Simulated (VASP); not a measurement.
Crystal: NbSe2I.

```
Nb Se I
1.0
     4.34578    0.00000    0.00000
     0.00000    4.34578    0.00000
     0.00000    0.00000    5.94597
Nb Se I
1 2 1
Direct
  0.00000 0.00000 0.00000
  0.00000 0.00000 0.50000
  0.50000 0.50000 0.00000
  0.50000 0.50000 0.50000
```

The cell was generated, and may not be a known phase.

```yaml
Program: VASP 6.6.1
Task: relaxation of cell and atoms
Functional: PBE
Potentials_or_basis: VASP PAW PBE potentials, release 64 (Nb_sv, Se, I)
Cutoff: 500 eV
k_mesh: 3 × 3 × 3
Occupations: gaussian, width 0.15 eV
Spin: no spin polarisation
```

At the start: pressure -7.1 GPa; volume 28.07 Å³/atom.

Q: Where does the relaxation end?

A: Over 6 steps the energy falls by 138.2 meV/atom and the volume is 24.01 Å³/atom (-14.5 %); space group P4/mmm (No. 123, to 0.1 Å) before and after.

The path:
| step | energy change (eV) | largest force (eV/Å) | pressure (GPa) | volume (Å³) |
| --- | --- | --- | --- | --- |
| 1 | 0.0000 | 0.0000 | -7.11 | 112.29 |
| 2 | -0.5160 | 0.0000 | 1.86 | 93.17 |
| 3 | -0.5213 | 0.0000 | 0.74 | 94.63 |
| 4 | -0.5516 | 0.0000 | 0.56 | 94.90 |
| 5 | -0.5516 | 0.0000 | 0.57 | 94.91 |
| 6 | -0.5527 | 0.0000 | -0.26 | 96.05 |

Final structure:
```
CELL_PARAMETERS angstrom
4.02225 0.00000 0.00000
0.00000 4.02225 0.00000
0.00000 0.00000 5.93692
ATOMIC_POSITIONS crystal
Nb 0.00000 0.00000 0.00000
Se 0.00000 0.00000 0.50000
Se 0.50000 0.50000 0.00000
I 0.50000 0.50000 0.50000
```

Caveat: the k points lie up to 0.52 Å⁻¹ apart in the final cell.

The PBE cell relaxation behind this (4 atoms in its input) took 2.7 min on one MPI rank of Intel Xeon 8481C. The command was `mpirun -np 1 vasp_std > vasp.out`. The host was shared, so the time is rough.
